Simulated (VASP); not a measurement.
A run of VASP 6.6.1:

Contents of INCAR:

```
SYSTEM = LiSc12
ALGO     = Normal         ! electronic algorithm
EDIFF    = 1E-6           ! SCF threshold, eV
ENCUT    = 520            ! plane-wave cutoff, eV
GGA      = PE             ! functional
ISIF     = 2              ! what is computed and relaxed
ISMEAR   = -1             ! smearing method
LASPH    = .TRUE.         ! aspherical terms in the spheres
LCHARG   = .FALSE.        ! write CHGCAR
LREAL    = .FALSE.        ! projectors in reciprocal space
LWAVE    = .FALSE.        ! write WAVECAR
NBANDS   = 80             ! bands
NELM     = 60             ! most SCF steps
PREC     = Accurate       ! precision mode
SIGMA    = 0.05           ! smearing width, eV
```

The input KPOINTS:

```
k-points
0
G
  4 3 4
  0 0 0
```

Contents of POSCAR:

```
LiSc12
1.0
    6.6200000000      0.0000000000      0.0000000000
   -4.9650000000      8.5996320000      0.0000000000
    0.0000000000      0.0000000000      5.2761400000
Sc Li
12 1
Direct
   -0.0053180686     -0.0130536385      0.0248660791
    0.1558512577      0.2160310139      0.5197729712
    0.0134447354      0.3456244583      0.0187167707
    0.1702915274      0.5559288954      0.5151211795
   -0.0609021645      0.6345746802      0.0062306377
    0.1697414584      0.8910582424      0.5248021257
    0.5523438972      0.0534064074      0.0132764543
    0.6779571548      0.2341898408      0.5152929613
    0.4867521913      0.3268084438      0.0138318633
    0.6576090712      0.5485842913      0.5073126758
    0.5146281997      0.6394768915      0.0059333397
    0.6697294242      0.8874249384      0.5226288583
    0.3376229057      0.7886965949      1.0540134034
```

Potentials or basis: VASP PAW PBE potentials, release 64 (Sc_sv, Li_sv).

Run with:

```bash
$ cat potpaw_PBE.64/Sc_sv/POTCAR potpaw_PBE.64/Li_sv/POTCAR > POTCAR
$ mpirun -np 1 vasp_std > vasp.out
```

Hardware: 1 thread of Intel(R) Xeon(R) Processor (Emerald Rapids), on a shared host.

Question: Estimate the wall time of this run.

Answer: It took 20 min on 1 thread of Intel(R) Xeon(R) Processor (Emerald Rapids) (shared host), peak memory 0.66 GiB. Counts: scf iterations 19, k points 26.
